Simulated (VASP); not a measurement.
# SiO2 (P2_12_12_1) in VASP: single point with PBE

Aim: the single point of SiO2 with PBE.

All numbers are computed with VASP 6.6.1; they aren't measurements. Logs are shortened: lines on timing, memory, paths and dates and some standing lists are left out, and cuts for length are marked.

### Step 1. The cell of the first run

Symmetry: P2_12_12_1, No. 19, orthorhombic system. The conventional cell has a = 7.160 Å, b = 7.160 Å, c = 7.375 Å, α = 90.00°, β = 90.00°, γ = 90.00°. Within 2.2 Å of Si (site symmetry 1) lie 4 O at 1.62 to 1.63 Å. Si (site symmetry 1) has 4 O at 1.62 to 1.63 Å within 2.2 Å. O (site symmetry 1) has 2 Si at 1.62 Å within 2.2 Å. O (site symmetry 1) has 2 Si at 1.62 Å within 2.2 Å. Within 2.2 Å of O (site symmetry 1) lie 2 Si at 1.63 Å. Within 2.2 Å of O (site symmetry 1) lie 2 Si at 1.63 Å.

### Step 2. Single point, PBE (z stretched by +3 %, then relaxed in part)

INCAR reads:

```
SYSTEM = SiO2
ALGO     = Normal         ! electronic algorithm
EDIFF    = 1E-6           ! SCF threshold, eV
ENCUT    = 520            ! plane-wave cutoff, eV
GGA      = PE             ! functional
ISIF     = 2              ! what is computed and relaxed
ISMEAR   = -1             ! smearing method
LASPH    = .True.         ! aspherical terms in the spheres
LCHARG   = .False.        ! write CHGCAR
LREAL    = Auto         
LWAVE    = .False.        ! write WAVECAR
NBANDS   = 82             ! bands
NELM     = 60             ! most SCF steps
PREC     = Accurate       ! precision mode
SIGMA    = 0.02           ! smearing width, eV
```

KPOINTS reads:

```
k-points
0
Gamma
  4 4 4
  0 0 0
```

POSCAR reads:

```
SiO2
1.0
    7.1600000000      0.0000000000      0.0000000000
    0.0000000000      7.1600000000      0.0000000000
    0.0000000000      0.0000000000      7.3748000000
Si O
8 16
Direct
    0.2787964189      0.2699286493      0.2776002560
    0.2212035811      0.7300713507      0.7776002560
    0.7787964189      0.2300713507      0.7223997440
    0.7212035811      0.7699286493      0.2223997440
    1.0095058145      1.0228967310      1.0216615292
    0.4904941855     -0.0228967310      0.5216615292
    0.5095058145      0.4771032690     -0.0216615292
   -0.0095058145      0.5228967310      0.4783384708
    0.1354643330      0.1424067510      0.1617946247
    0.3645356670      0.8575932490      0.6617946247
    0.6354643330      0.3575932490      0.8382053753
    0.8645356670      0.6424067510      0.3382053753
    0.6311667186      0.6505974270      0.0567870005
    0.8688332814      0.3494025730      0.5567870005
    0.1311667186      0.8494025730      0.9432129995
    0.3688332814      0.1505974270      0.4432129995
    0.0550735701      0.6557901418      0.6458157279
    0.5550735701      0.8442098582      0.3541842721
    0.9449264299      0.1557901418      0.8541842721
    0.4449264299      0.3442098582      0.1458157279
    0.6714132978      0.0525383805      0.6329770122
    0.3285867022      0.5525383805      0.8670229878
    0.8285867022      0.9474616195      0.1329770122
    0.1714132978      0.4474616195      0.3670229878
```

Potentials or basis: VASP PAW PBE potentials, release 64 (Si, O).

The run is started by

```console
$ cat potpaw_PBE.64/Si/POTCAR potpaw_PBE.64/O/POTCAR > POTCAR
$ mpirun -np 1 vasp_std > vasp.out
```

OUTCAR:

```text
SYSTEM = SiO2
   EDIFF = 1E-6
   ENCUT = 520
   GGA = PE
   ISIF = 2
   ISMEAR = -1
   LASPH = .True.
   LREAL = Auto
   NELM = 60
   PREC = Accurate

 ion  position               nearest neighbor table
   1  0.279  0.270  0.278-   9 1.62  16 1.62  24 1.63  20 1.63   8 3.12   7 3.13
   2  0.221  0.730  0.778-  10 1.62  15 1.62  22 1.63  17 1.63   7 3.12   8 3.13
   3  0.779  0.230  0.722-  11 1.62  14 1.62  21 1.63  19 1.63   6 3.12   5 3.13
   4  0.721  0.770  0.222-  12 1.62  13 1.62  23 1.63  18 1.63   5 3.12   6 3.13
   5  0.010  0.023  0.022-   9 1.62  15 1.62  23 1.63  19 1.63   4 3.12   3 3.13
   6  0.490  0.977  0.522-  10 1.62  16 1.62  21 1.63  18 1.63   3 3.12   4 3.13
   7  0.510  0.477  0.978-  11 1.62  13 1.62  22 1.63  20 1.63   2 3.12   1 3.13
   8  0.990  0.523  0.478-  12 1.62  14 1.62  24 1.63  17 1.63   1 3.12   2 3.13
   9  0.135  0.142  0.162-   5 1.62   1 1.62
  10  0.365  0.858  0.662-   6 1.62   2 1.62
  11  0.635  0.358  0.838-   7 1.62   3 1.62
  12  0.865  0.642  0.338-   8 1.62   4 1.62
  13  0.631  0.651  0.057-   7 1.62   4 1.62
  14  0.869  0.349  0.557-   8 1.62   3 1.62
[... 8 lines left out ...]
  23  0.829  0.947  0.133-   4 1.63   5 1.63
  24  0.171  0.447  0.367-   1 1.63   8 1.63

  LATTYP: Found a simple tetragonal cell.
 ALAT       =     7.1600000000
 C/A-ratio  =     1.0300000000

  Lattice vectors:

 A1 = (   7.1600000000,   0.0000000000,   0.0000000000)
 A2 = (   0.0000000000,   7.1600000000,   0.0000000000)
 A3 = (   0.0000000000,   0.0000000000,   7.3748000000)

Analysis of symmetry for initial positions (statically):
=====================================================================
 Subroutine PRICEL returns:
 Original cell was already a primitive cell.

 Routine SETGRP: Setting up the symmetry group for a
 simple tetragonal supercell.

 Subroutine GETGRP returns: Found  4 space group operations
 (whereof  1 operations were pure point group operations)
 out of a pool of 16 trial point group operations.

The static configuration has the point symmetry C_1 .
 The point group associated with its full space group is D_2 .

Analysis of symmetry for dynamics (positions and initial velocities):
=====================================================================
 Subroutine PRICEL returns:
 Original cell was already a primitive cell.

 Routine SETGRP: Setting up the symmetry group for a
 simple tetragonal supercell.

 Subroutine GETGRP returns: Found  4 space group operations
 (whereof  1 operations were pure point group operations)
 out of a pool of 16 trial point group operations.

[... 151 lines left out ...]
   ISIF   =      2    stress and relaxation
   ISYM   =      2    0-nonsym 1-usesym 2-fastsym
   POTIM  = 0.5000    time-step for ionic-motion
   TEBEG  =    0.0;   TEEND  =   0.0 temperature during run
   PSTRESS=    0.0 pullay stress
   NELECT =     128.0000    total number of electrons
   NUPDOWN=      -1.0000    fix difference up-down
   EMIN   =  10.00;   EMAX   =-10.00  energy-range for DOS
   EFERMI =   0.00;   METHOD = LEGACY
   ISMEAR =    -1;   SIGMA  =   0.02  broadening in eV -4-tet -1-fermi 0-gaus
   EFERMI_NEDOS =   21; number of points for ismear=-14 and -15
   IALGO  =     38    algorithm
   IMIX   =      4    mixing-type and parameters
     AMIX     =   0.40;   BMIX     =  1.00
     AMIX_MAG =   1.60;   BMIX_MAG =  1.00
  volume/ion in A,a.u.               =      15.75       106.31
  Fermi-wavevector in a.u.,A,eV,Ry     =   1.141001  2.156179 17.713200  1.301883
  Thomas-Fermi vector in A             =   2.277702
   LORBIT       =      0    0 simple, 1 ext, 2 COOP (PROOUT), +10 PAW based schemes
   GGA     = PE    functional components
   LHFCALC =     F    Hartree Fock is set to
   AEXX    =    0.0000 exact exchange contribution
   IVDW    =     0    specifies the selected vdW correction
   LEPSILON=     F    determine dielectric tensor
   LRPA    =     F    only Hartree local field effects (RPA)
 non-spin polarized calculation
  energy-cutoff  :      520.00
  volume of cell :      378.07
 maximum number of plane-waves:     10244
 NGX is ok and might be reduce to    54
   NGX = 27   NGY = 27   NGZ = 27

 number of electron     128.0000008 magnetization

 Free energy of the ion-electron system (eV)
  ---------------------------------------------------
  ext. energy  EPLUGINS =         0.00000000
  ---------------------------------------------------
  free energy    TOTEN  =      -189.83509097 eV

  energy without entropy =     -189.83509097  energy(sigma->0) =     -189.83509097

 E-fermi :  -0.0636     XC(G=0):  -7.9274

 val. band max:       -0.5603223397   @ k =   0.0000   0.0000   0.0000
 cond. band min:       5.0005252509   @ k =   0.0000   0.0000   0.0000
 fundamental gap:      5.5608475906
 Fermi energy:        -0.0635921986

 k-point     1 :       0.0000    0.0000    0.0000
  band No.  band energies     occupation
      1     -19.7893      2.00000
      2     -18.9405      2.00000
      3     -18.9396      2.00000
      4     -18.9236      2.00000
      5     -18.9176      2.00000
      6     -18.9165      2.00000
[... 1885 lines left out ...]
     75       8.9465      0.00000
     76       8.9465      0.00000

 [... further k-points ...]

 [bands above 76 left out]

------------------------ aborting loop because EDIFF is reached ----------------------------------------

  FORCE on cell =-STRESS in cart. coord.  units (eV):
  Direction    XX          YY          ZZ          XY          YZ          ZX
  --------------------------------------------------------------------------------------
  -------------------------------------------------------------------------------------
  Total        1.0468402      1.0389678     -2.6822784      0.0000000      0.0000000      0.0000000
  in kB        4.4362365      4.4028753    -11.3667980      0.0000000      0.0000000      0.0000000
  external PRESSURE =      -0.8425621 kB  Pullay stress =       0.0000000 kB

 VOLUME and BASIS-vectors are now :
 -----------------------------------------------------------------------------
  energy-cutoff  :      520.00
  volume of cell :      378.07
      direct lattice vectors                 reciprocal lattice vectors
     7.160000000  0.000000000  0.000000000     0.139664804  0.000000000  0.000000000
     0.000000000  7.160000000  0.000000000     0.000000000  0.139664804  0.000000000
     0.000000000  0.000000000  7.374800000     0.000000000  0.000000000  0.135596898

 POSITION                                       TOTAL-FORCE (eV/Angst)
 -----------------------------------------------------------------------------------
      1.99618      1.93269      2.04725         0.017550     -0.016421      0.013729
      1.58382      5.22731      5.73465        -0.017550      0.016421      0.013729
      5.57618      1.64731      5.32755         0.017550      0.016421     -0.013729
      5.16382      5.51269      1.64015        -0.017550     -0.016421     -0.013729
      0.06806      0.16394      0.15975         0.021034      0.024774      0.015696
      3.51194      6.99606      3.84715        -0.021034     -0.024774      0.015696
[... 16 lines left out ...]
      5.93268      6.78383      0.98068        -0.003624     -0.007952     -0.003021
      1.22732      3.20383      2.70672         0.003624     -0.007952      0.003021
 -----------------------------------------------------------------------------------
    total drift:                                0.000000      0.000000     -0.000000

  FREE ENERGIE OF THE ION-ELECTRON SYSTEM (eV)
  ---------------------------------------------------
  free  energy   TOTEN  =      -189.8350909721 eV

  energy  without entropy=     -189.8350909721  energy(sigma->0) =     -189.83509097
```

stdout:

```text
POSCAR found type information on POSCAR SiO
 POSCAR found :  2 types and      24 ions
 scaLAPACK will be used
 LDA part: xc-table for (Slater+PW92), standard interpolation
 POSCAR, INCAR and KPOINTS ok, starting setup
 FFT: planning ... GRIDC
 FFT: planning ... GRID_SOFT
 FFT: planning ... GRID
 WAVECAR not read
 entering main loop
```

Run time: 11 min. Hardware: 1 thread of Intel Xeon Platinum 8559C (Emerald Rapids), shared host; peak memory 0.71 GiB.

What came out:

- Free energy: -189.8351 eV
- Pressure: -0.1 GPa
- Largest force: 0.036 eV/Å
- Band gap on the k mesh: 5.56 eV

Forces in eV/Å, atoms in the order of the input:
```
Si   0.018 -0.016  0.014
Si  -0.018  0.016  0.014
Si   0.018  0.016 -0.014
Si  -0.018 -0.016 -0.014
Si   0.021  0.025  0.016
Si  -0.021 -0.025  0.016
Si   0.021 -0.025 -0.016
Si  -0.021  0.025 -0.016
O    0.004  0.004  0.002
O   -0.004 -0.004  0.002
O    0.004 -0.004 -0.002
O   -0.004  0.004 -0.002
O   -0.011 -0.010  0.010
O    0.011  0.010  0.010
O   -0.011  0.010 -0.010
O    0.011 -0.010 -0.010
O    0.014 -0.001 -0.004
O    0.014  0.001  0.004
O   -0.014 -0.001  0.004
O   -0.014  0.001 -0.004
O    0.004  0.008 -0.003
O   -0.004  0.008  0.003
O   -0.004 -0.008 -0.003
O    0.004 -0.008  0.003
```

Stress tensor (GPa, compression positive):
```
 0.44  0.00  0.00
 0.00  0.44  0.00
 0.00  0.00 -1.14
```

Levels at points of the mesh, in eV from the valence-band top:
| k point | band 62 | band 63 | band 64 | band 65 | band 66 | band 67 |
| --- | --- | --- | --- | --- | --- | --- |
| (0.00, 0.00, 0.00) | -0.09 | 0.00 | 0.00 | 5.56 | 8.54 | 8.57 |
| (0.50, 0.00, 0.00) | -0.34 | -0.29 | -0.29 | 6.70 | 6.70 | 8.81 |
| (0.00, 0.50, 0.00) | -0.33 | -0.30 | -0.30 | 6.70 | 6.70 | 8.86 |
| (0.50, 0.50, 0.00) | -0.21 | -0.11 | -0.11 | 7.54 | 7.54 | 7.54 |
| (0.00, 0.00, 0.50) | -0.24 | -0.23 | -0.23 | 6.66 | 6.66 | 8.81 |
| (0.50, 0.00, 0.50) | -0.26 | -0.21 | -0.21 | 7.49 | 7.49 | 7.51 |
| (0.00, 0.50, 0.50) | -0.28 | -0.19 | -0.19 | 7.48 | 7.48 | 7.52 |
| (0.50, 0.50, 0.50) | -0.03 | -0.03 | -0.03 | 7.72 | 7.72 | 7.72 |

Caveat: the cell differs from its parent crystal (z stretched by +3 %, then relaxed in part). A k mesh can miss the band edges.
